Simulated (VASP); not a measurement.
# P (Cmce) in VASP: relaxation of cell and atoms with PBEsol

Aim: the relaxation of cell and atoms of P with PBEsol.

All numbers are computed with VASP 6.6.1; they aren't measurements. Logs are shortened: lines on timing, memory, paths and dates and some standing lists are left out, and cuts for length are marked.

### 1 The cell of the first run

Symmetry: Cmce, No. 64, orthorhombic system. Conventional cell: a = 3.353 Å, b = 10.206 Å, c = 4.115 Å, α = 90.00°, β = 90.00°, γ = 90.00°. Within 3.0 Å of P (site symmetry m) lie 3 P at 2.24 to 2.25 Å.

### 2 Relaxation of cell and atoms, PBEsol

Contents of INCAR:

```
SYSTEM = P
PREC     = Accurate       ! precision mode
ENCUT    = 500            ! plane-wave cutoff, eV
EDIFF    = 1E-7           ! SCF threshold, eV
ISMEAR   = 0              ! smearing method
SIGMA    = 0.1            ! smearing width, eV
LREAL    = .False.        ! projectors in reciprocal space
LASPH    = .True.         ! aspherical terms in the spheres
NELM     = 120            ! most SCF steps
ALGO     = Normal         ! electronic algorithm
ISIF     = 3              ! what is computed and relaxed
LWAVE    = .False.        ! write WAVECAR
LCHARG   = .False.        ! write CHGCAR
GGA      = PS             ! functional
IBRION   = 2              ! ionic algorithm
NSW      = 100            ! ionic steps
EDIFFG   = -0.005         ! ionic threshold
GGA_COMPAT= .False.      
NELMIN   = 4
```

Contents of KPOINTS:

```
Automatic mesh
0
Gamma
  14 14 10
  0 0 0
```

Contents of POSCAR:

```
P
1.0
    1.6766813321     -5.1027880684      0.0000000000
    1.6766813321      5.1027880684      0.0000000000
    0.0000000000      0.0000000000      4.1150481294
P
4
Direct
    0.1063700611      0.8936299389      0.9300866900
    0.6063700611      0.3936299389      0.5699133100
    0.8936299389      0.1063700611      0.0699133100
    0.3936299389      0.6063700611      0.4300866900
```

Potentials or basis: VASP PAW PBE potentials, release 64 (P).

Launch:

```console
> cat potpaw_PBE.64/P/POTCAR > POTCAR
> mpirun -np 1 vasp_std > vasp.out
```

OUTCAR:

```text
SYSTEM = P
   PREC = Accurate
   ENCUT = 500
   EDIFF = 1E-7
   ISMEAR = 0
   LREAL = .False.
   LASPH = .True.
   NELM = 120
   ISIF = 3
   GGA = PS
   IBRION = 2
   NSW = 100
   EDIFFG = -0.005
   NELMIN = 4

 ion  position               nearest neighbor table
   1  0.106  0.894  0.930-   2 2.24   2 2.24   3 2.25
   2  0.606  0.394  0.570-   1 2.24   1 2.24   4 2.25
   3  0.894  0.106  0.070-   4 2.24   4 2.24   1 2.25
   4  0.394  0.606  0.430-   3 2.24   3 2.24   2 2.25

  LATTYP: Found a base centered orthorhombic cell.
 ALAT       =     3.3533626642
 B/A-ratio  =     3.0433857470
 C/A-ratio  =     1.2271407961

  Lattice vectors:

 A1 = (   1.6766813321,  -5.1027880684,   0.0000000000)
 A2 = (   1.6766813321,   5.1027880684,   0.0000000000)
 A3 = (   0.0000000000,   0.0000000000,   4.1150481294)

Analysis of symmetry for initial positions (statically):
=====================================================================
 Subroutine PRICEL returns:
 Original cell was already a primitive cell.

 Routine SETGRP: Setting up the symmetry group for a
 base centered orthorhombic supercell.

 Subroutine GETGRP returns: Found  8 space group operations
 (whereof  4 operations were pure point group operations)
 out of a pool of  8 trial point group operations.

The static configuration has the point symmetry C_2h.
 The point group associated with its full space group is D_2h.

Analysis of symmetry for dynamics (positions and initial velocities):
=====================================================================
 Subroutine PRICEL returns:
 Original cell was already a primitive cell.

 Routine SETGRP: Setting up the symmetry group for a
 base centered orthorhombic supercell.

 Subroutine GETGRP returns: Found  8 space group operations
 (whereof  4 operations were pure point group operations)
 out of a pool of  8 trial point group operations.

The dynamic configuration has the point symmetry C_2h.
 The point group associated with its full space group is D_2h.

 Subroutine INISYM returns: Found  8 space group operations
 (whereof  4 operations are pure point group operations),
 and found     1 'primitive' translations

----------------------------------------------------------------------------------------

                                     Primitive cell

  volume of cell :      70.4146

  direct lattice vectors                    reciprocal lattice vectors
     1.676681332 -5.102788068  0.000000000     0.298208127 -0.097985649  0.000000000
     1.676681332  5.102788068  0.000000000     0.298208127  0.097985649  0.000000000
     0.000000000  0.000000000  4.115048129     0.000000000  0.000000000  0.243010523

  length of vectors
     5.371192266  5.371192266  4.115048129     0.313893731  0.313893731  0.243010523

  position of ions in fractional coordinates (direct lattice)
     0.106370061  0.893629939  0.930086690
     0.606370061  0.393629939  0.569913310
     0.893629939  0.106370061  0.069913310
     0.393629939  0.606370061  0.430086690

  ion indices of the primitive-cell ions
   primitive index   ion index
                 1           1
                 2           2
                 3           3
                 4           4

----------------------------------------------------------------------------------------

 KPOINTS: Automatic mesh

Automatic generation of k-mesh.
 Grid dimensions read from file:
 generate k-points for:   14   14   10

 Generating k-lattice:

  Cartesian coordinates                     Fractional coordinates (reciprocal lattice)
     0.021300581 -0.006998975  0.000000000     0.071428571  0.000000000  0.000000000
     0.021300581  0.006998975  0.000000000     0.000000000  0.071428571  0.000000000
     0.000000000  0.000000000  0.024301052     0.000000000  0.000000000  0.100000000

  Length of vectors
     0.022420981  0.022420981  0.024301052

  Shift w.r.t. Gamma in fractional coordinates (k-lattice)
     0.000000000  0.000000000  0.000000000

 Subroutine IBZKPT returns following result:
 ===========================================

 Found    342 irreducible k-points:

 Following reciprocal coordinates:
            Coordinates               Weight
  0.000000  0.000000  0.000000      1.000000
  0.071429  0.000000  0.000000      4.000000
  0.142857 -0.000000  0.000000      4.000000
  0.214286 -0.000000  0.000000      4.000000
  0.285714  0.000000  0.000000      4.000000
  0.357143  0.000000  0.000000      4.000000
[... 16 lines left out ...]
  0.214286  0.142857  0.000000      4.000000
  0.285714  0.142857  0.000000      4.000000
 [... further k-points ...]
   k-points           NKPTS =    342   k-points in BZ     NKDIM =    342   number of bands    NBANDS=     14
   number of dos      NEDOS =    301   number of ions     NIONS =      4
   total plane-waves  NPLWV =  48000
   dimension x,y,z NGX =    40 NGY =   40 NGZ =   30
   dimension x,y,z NGXF=    80 NGYF=   80 NGZF=   60
   ions per type =               4
   NGX,Y,Z   is equivalent  to a cutoff of  12.38, 12.38, 12.12 a.u.
   NGXF,Y,Z  is equivalent  to a cutoff of  24.76, 24.76, 24.24 a.u.
 SYSTEM =  P
   PREC   = accura    normal or accurate (medium, high low for compatibility)
   ISTART =      0    job   : 0-new  1-cont  2-samecut
   ICHARG =      2    charge: 1-file 2-atom 10-const
   ISPIN  =      1    spin polarized calculation?
   LNONCOLLINEAR =      F non collinear calculations
   LSORBIT =      F    spin-orbit coupling
   LASPH  =      T    aspherical Exc in radial PAW
   ENCUT  =  500.0 eV  36.75 Ry    6.06 a.u.   9.79  9.79  7.50*2*pi/ulx,y,z
   NELM   =    120;   NELMIN=  4; NELMDL= -5     # of ELM steps
   EDIFF  = 0.1E-06   stopping-criterion for ELM
   LREAL  =      F    real-space projection
   EDIFFG = -.5E-02   stopping-criterion for IOM
   NSW    =    100    number of steps for IOM
   IBRION =      2    ionic relax: 0-MD 1-quasi-New 2-CG
   NFREE  =      1    steps in history (QN), initial steepest desc. (CG)
   ISIF   =      3    stress and relaxation
   ISYM   =      2    0-nonsym 1-usesym 2-fastsym
   POTIM  = 0.5000    time-step for ionic-motion
   TEBEG  =    0.0;   TEEND  =   0.0 temperature during run
   PSTRESS=    0.0 pullay stress
   NELECT =      20.0000    total number of electrons
   NUPDOWN=      -1.0000    fix difference up-down
   EMIN   =  10.00;   EMAX   =-10.00  energy-range for DOS
   EFERMI =   0.00;   METHOD = LEGACY
   ISMEAR =     0;   SIGMA  =   0.10  broadening in eV -4-tet -1-fermi 0-gaus
   EFERMI_NEDOS =   21; number of points for ismear=-14 and -15
   IALGO  =     38    algorithm
   IMIX   =      4    mixing-type and parameters
     AMIX     =   0.40;   BMIX     =  1.00
     AMIX_MAG =   1.60;   BMIX_MAG =  1.00
  volume/ion in A,a.u.               =      17.60       118.80
  Fermi-wavevector in a.u.,A,eV,Ry     =   1.076128  2.033587 15.756240  1.158051
  Thomas-Fermi vector in A             =   2.212004
   LORBIT       =      0    0 simple, 1 ext, 2 COOP (PROOUT), +10 PAW based schemes
   GGA     = PS    functional components
   LHFCALC =     F    Hartree Fock is set to
   AEXX    =    0.0000 exact exchange contribution
   IVDW    =     0    specifies the selected vdW correction
   LEPSILON=     F    determine dielectric tensor
   LRPA    =     F    only Hartree local field effects (RPA)
 conjugate gradient relaxation of ions
 non-spin polarized calculation
 Gauss-broadening in eV      SIGMA  =   0.10
  energy-cutoff  :      500.00
  volume of cell :       70.41
 maximum number of plane-waves:      1809
   NGX = 19   NGY = 19   NGZ = 15

--------------------------------------- Ionic step        1  -------------------------------------------

 number of electron      20.0000000 magnetization

 Free energy of the ion-electron system (eV)
  ---------------------------------------------------
  ext. energy  EPLUGINS =         0.00000000
  ---------------------------------------------------
  free energy    TOTEN  =       -23.04377329 eV

  energy without entropy =      -23.04308381  energy(sigma->0) =      -23.04342855

------------------------ aborting loop because EDIFF is reached ----------------------------------------

  FORCE on cell =-STRESS in cart. coord.  units (eV):
  Direction    XX          YY          ZZ          XY          YZ          ZX
  --------------------------------------------------------------------------------------
  -------------------------------------------------------------------------------------
  Total       -0.4168143      0.1411924      0.0646548      0.0000000     -0.0000000      0.0000000
  in kB       -9.4839717      3.2126164      1.4711219      0.0000000     -0.0000000      0.0000000
  external PRESSURE =      -1.6000778 kB  Pullay stress =       0.0000000 kB
[... 95 lines left out ...]
  FREE ENERGIE OF THE ION-ELECTRON SYSTEM (eV)
  ---------------------------------------------------
  free  energy   TOTEN  =       -23.0453965157 eV

  energy  without entropy=      -23.0445622859  energy(sigma->0) =      -23.04497940

[... ionic steps 4 to 7 ...]

--------------------------------------- Ionic step        8  -------------------------------------------

 number of electron      19.9999998 magnetization

------------------------ aborting loop because EDIFF is reached ----------------------------------------
[... 71 lines left out ...]
--------------------------------------- Ionic step       10  -------------------------------------------

 number of electron      19.9999998 magnetization

 Free energy of the ion-electron system (eV)
  ---------------------------------------------------
  ext. energy  EPLUGINS =         0.00000000
  ---------------------------------------------------
  free energy    TOTEN  =       -23.04988742 eV

  energy without entropy =      -23.04925525  energy(sigma->0) =      -23.04957134

 E-fermi :   7.1063     XC(G=0): -10.2922

 val. band max:        7.0810683018   @ k =   0.4286   0.4286   0.0000
 cond. band min:       7.1212938361   @ k =   0.4286   0.2143   0.0000
 fundamental gap:      0.0402255343
 Fermi energy:         7.1062847541

 k-point     1 :       0.0000    0.0000    0.0000
  band No.  band energies     occupation
      1      -8.8452      2.00000
      2      -5.5767      2.00000
      3      -2.0914      2.00000
      4      -0.1259      2.00000
      5       2.0009      2.00000
      6       2.7898      2.00000
      7       3.0888      2.00000
      8       4.2136      2.00000
      9       4.5478      2.00000
     10       5.7628      2.00000
     11       8.0224      0.00000
     12       8.2928      0.00000
     13       9.0243      0.00000
     14      10.4844      0.00000
[... 377 lines left out ...]
      1      -6.6776      2.00000
      2      -4.9112      2.00000
      3      -3.3956      2.00000
      4      -2.3746      2.00000
      5       1.5770      2.00000
      6       1.8990      2.00000
      7       3.6038      2.00000
      8       4.2078      2.00000
      9       4.2680      2.00000
     10       5.1575      2.00000
     11       7.7498      0.00000
     12       7.9067      0.00000
     13       7.9824      0.00000
     14       8.7836      0.00000

 [... further k-points ...]

------------------------ aborting loop because EDIFF is reached ----------------------------------------

  FORCE on cell =-STRESS in cart. coord.  units (eV):
  Direction    XX          YY          ZZ          XY          YZ          ZX
  --------------------------------------------------------------------------------------
  -------------------------------------------------------------------------------------
  Total        0.0156351     -0.0012633     -0.0023275      0.0000000     -0.0000000      0.0000000
  in kB        0.3480031     -0.0281172     -0.0518058      0.0000000     -0.0000000      0.0000000
  external PRESSURE =       0.0893600 kB  Pullay stress =       0.0000000 kB
[... 19 lines left out ...]
  FREE ENERGIE OF THE ION-ELECTRON SYSTEM (eV)
  ---------------------------------------------------
  free  energy   TOTEN  =       -23.0498874221 eV

  energy  without entropy=      -23.0492552500  energy(sigma->0) =      -23.04957134

 reached required accuracy - stopping structural energy minimisation
```

Run time: 35 min. Hardware: 1 thread of AMD EPYC 9755, shared host; peak memory 0.34 GiB.

What came out:

```
Free energy                           : -23.0499 eV
Relaxed volume                        : 18.00 Å³/atom
Relaxed cell                          : a = 5.413 Å, b = 5.413 Å, c = 4.217 Å, α = 90.00°, β = 90.00°, γ = 144.36°
Space group after relaxing (to 0.1 Å) : Cmce (No. 64)
Energy gained by relaxing             : 1.5 meV/atom
Ionic steps                           : 10
Pressure after relaxing               : 0.0 GPa
Band gap on the k mesh                : zero (bands 10 and 11 overlap by 0.26 eV)
```

Forces in eV/Å, atoms in the order of the input:
```
P    0.000  0.003  0.000
P    0.000  0.003  0.000
P    0.000 -0.003  0.000
P    0.000 -0.003  0.000
```

The path:
```csv
step,energy change (eV),largest force (eV/Å),pressure (GPa),volume (Å³)
1,0.0000,0.0477,-0.16,70.41
2,-0.0016,0.0296,0.30,70.23
3,-0.0016,0.0343,0.36,70.21
4,-0.0030,0.0436,0.20,70.50
5,-0.0034,0.0853,0.04,70.80
6,-0.0046,0.0646,0.09,71.06
7,-0.0057,0.0440,0.18,71.57
8,-0.0058,0.0465,0.21,71.70
9,-0.0059,0.0392,-0.14,72.20
10,-0.0061,0.0026,0.01,71.98
```

Final structure:
```cif
data_structure
_symmetry_space_group_name_H-M 'P 1'
_symmetry_Int_Tables_number 1
_cell_length_a 5.4126
_cell_length_b 5.4126
_cell_length_c 4.2167
_cell_angle_alpha 90.000
_cell_angle_beta 90.000
_cell_angle_gamma 144.359
_cell_volume 71.98
loop_
_atom_site_label
_atom_site_type_symbol
_atom_site_fract_x
_atom_site_fract_y
_atom_site_fract_z
_atom_site_occupancy
P1 P 0.10488 0.89512 0.92612 1
P2 P 0.60488 0.39512 0.57388 1
P3 P 0.89512 0.10488 0.07388 1
P4 P 0.39512 0.60488 0.42612 1
```

Caveat: the PAW data sets were made with another functional, which shifts forces and pressure a little. Zero-point motion and thermal expansion aren't in these numbers.

The gap in the log of VASP goes by the Fermi energy; the results here count the filled bands.